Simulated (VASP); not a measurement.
Input of a VASP 6.6.1 run:

Contents of INCAR:

```
SYSTEM = CdTe
PREC     = Accurate       ! precision mode
ENCUT    = 400            ! plane-wave cutoff, eV
EDIFF    = 1E-6           ! SCF threshold, eV
ISMEAR   = 0              ! smearing method
SIGMA    = 0.05           ! smearing width, eV
LREAL    = .FALSE.        ! projectors in reciprocal space
LASPH    = .TRUE.         ! aspherical terms in the spheres
NELM     = 120            ! most SCF steps
ALGO     = Normal         ! electronic algorithm
ISIF     = 2              ! what is computed and relaxed
LWAVE    = .FALSE.        ! write WAVECAR
LCHARG   = .TRUE.         ! write CHGCAR
LDIPOL   = .TRUE.       
IDIPOL   = 3            
DIPOL    = 0.5 0.5 0.390
GGA      = PE             ! functional
IVDW     = 12             ! dispersion correction
LELF     = .TRUE.         ! ELF
LVHAR    = .TRUE.       
LVACPOTAV= .TRUE.       
NBANDS   = 26             ! bands
GGA_COMPAT= .FALSE.      
NELMDL   = -8
```

KPOINTS

```
regular mesh
0
G
  6 6 1
  0 0 0
```

POSCAR

```
CdTe
1.0
    4.6795476115      0.0000000000      0.0000000000
   -2.3397738057      4.0526071098      0.0000000000
    0.0000000000      0.0000000000     18.5598975116
Cd Te
2 2
Direct
    0.3333333333      0.6666666667      0.2710116666
    0.2222222222      1.8888888889      0.5366353723
    0.6666666667      0.3333333333      0.2424582354
    0.5555555556      1.5555555556      0.5080819412
```

Potentials or basis: VASP PAW PBE potentials, release 64 (Cd, Te).

The run is started by

```bash
$ cat potpaw_PBE.64/Cd/POTCAR potpaw_PBE.64/Te/POTCAR > POTCAR
$ mpirun -np 1 vasp_std > vasp.out
```

**Question.** Estimate the band gap on the k mesh.

**Answer.** 0.50 eV.

**Question.** Estimate the largest force.

**Answer.** 0.103 eV/Å.

Forces on the atoms (eV/Å):
```
Cd   0.010 -0.003  0.098
Cd   0.007 -0.001 -0.020
Te   0.014 -0.011  0.019
Te  -0.031  0.015 -0.097
```

Caveat: the cell differs from its parent crystal (layers slid over each other); semilocal functionals underestimate gaps, and a narrow one can read as zero; spin-orbit coupling is left out, which moves the levels of the heavy elements.

Cost: the PBE+D3(BJ) single point behind this (4 atoms in its input) needed 6.5 min of wall time on one MPI rank of AMD EPYC 7R13. The host was shared with other jobs, which can slow a run.
